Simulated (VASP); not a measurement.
A run of VASP 6.6.1 is set up as follows.

File INCAR:

```
SYSTEM = Ho2BN3
  PREC = Accurate
  ENCUT = 600
  EDIFF = 1E-6
  ISMEAR = 0
  SIGMA = 0.1
  LREAL = .FALSE.
  LASPH = .TRUE.
  NELM = 200
  ALGO = Normal
  ISIF = 2
  LWAVE = .FALSE.
  LCHARG = .FALSE.
  GGA = PE
  NBANDS = 27
  GGA_COMPAT = .FALSE.
  LMAXMIX = 6
```

KPOINTS

```
regular mesh
0
G
  6 6 8
  0 0 0
```

POSCAR

```
Ho2BN3
1.0
    7.2057305290      0.0000000000      0.0000000000
   -3.6028652645      6.2403456909      0.0000000000
    0.0000000000      0.0000000000      6.2778497140
Ho B N
2 1 3
Direct
    0.3333333333      0.6666666667      0.0000000000
    0.6666666667      0.3333333333      0.0000000000
    0.0000000000      0.0000000000      0.0000000000
    0.5000000000      0.0000000000      0.0000000000
    0.0000000000      0.5000000000      0.0000000000
    0.5000000000      0.5000000000      0.0000000000
```

Potentials or basis: VASP PAW PBE potentials, release 64 (Ho_3, B, N), 4f in core.

Launch:

```sh
$ cat potpaw_PBE.64/Ho_3/POTCAR potpaw_PBE.64/B/POTCAR potpaw_PBE.64/N/POTCAR > POTCAR
$ mpirun -np 1 vasp_std > vasp.out
```

(1) Estimate the pressure.

(2) What does it give for the band gap on the k mesh?

Results:

(1) 0.3 GPa.

(2) zero (bands 18 and 19 overlap by 0.39 eV).

Caveat: spin-orbit coupling is left out, which moves the levels of the heavy elements; the 4f electrons are frozen in the core, so they carry no moment and show no levels; the run has no spin polarisation.

Run time: the PBE single point behind this (6 atoms in its input) took 8.4 min of wall time on one MPI rank of Intel Xeon Platinum 8259CL (Skylake/Cascade Lake). The host was shared, so the time is rough.
